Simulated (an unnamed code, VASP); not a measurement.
## One calculation of Mg7Se, two programs

```
Mg Se
1.0
     0.00033    0.06579    4.59853
     6.58367   -0.02169    0.00046
    -0.02169    6.41082    0.09065
Mg Se
7 1
Cartesian
  1.7130 1.7290 0.3624
  4.8303 4.6505 0.4199
  4.8624 1.7068 0.3766
  1.7651 4.6834 0.5518
  3.2680 6.4223 2.7172
  6.6282 3.1602 2.8100
  3.2335 3.2601 2.8065
  6.5105 6.5238 3.7218
```

Change from the starting cell: cell x1, atoms moved at random (sigma 0.05 Å) and cell strained at random (1.5 %), then relaxed without symmetry.

Alike in both runs: task relaxation of cell and atoms; functional PBE; k mesh 6 × 4 × 4; occupations gaussian, width 0.2 eV; no spin polarisation.

|  | VASP | unnamed code |
| --- | --- | --- |
| version | VASP 6.6.1 | unnamed code |
| potentials or method | VASP PAW PBE potentials, release 64 (Mg, Se) | scalar-relativistic, plane waves, PAW |
| plane-wave cutoff (eV) | 600 | 420 |
| valence electrons in the cell | 20 | 86 |

The unnamed code gave:

| Property | Result |
| --- | --- |
| gap on the k mesh at the Fermi level, each at its own relaxed structure (eV) | none |
| relaxed volume (Å³/atom) | 23.47 |
| relaxed length of the cell vector where the two differ most in proportion (Å) | 6.432 |

Task: Which values does VASP return?

Result: gap on the k mesh at the Fermi level, each at its own relaxed structure (eV): none; relaxed volume (Å³/atom): 23.45; relaxed length of the cell vector where the two differ most in proportion (Å): 6.418.

A gap of «none» marks a metal or a gap that the smearing closes. VASP's potentials hold 20 valence electrons a cell and the unnamed code's 86, so a difference there can come from the potentials and not from the codes.

Run times:

- unnamed code: 110 s of wall time on 1 thread of an Intel Xeon 6975P-C (Granite Rapids), started by `dft run input.yaml --threads 1 --pin off --max-ram 2560MiB --backend cpu --events-out ev --progress --plain --runs-dir out`.

Each run was timed once on a host shared with other jobs, which can slow it. The unnamed code's time covers its whole relaxation, of 5 steps. The unnamed code was a development build.
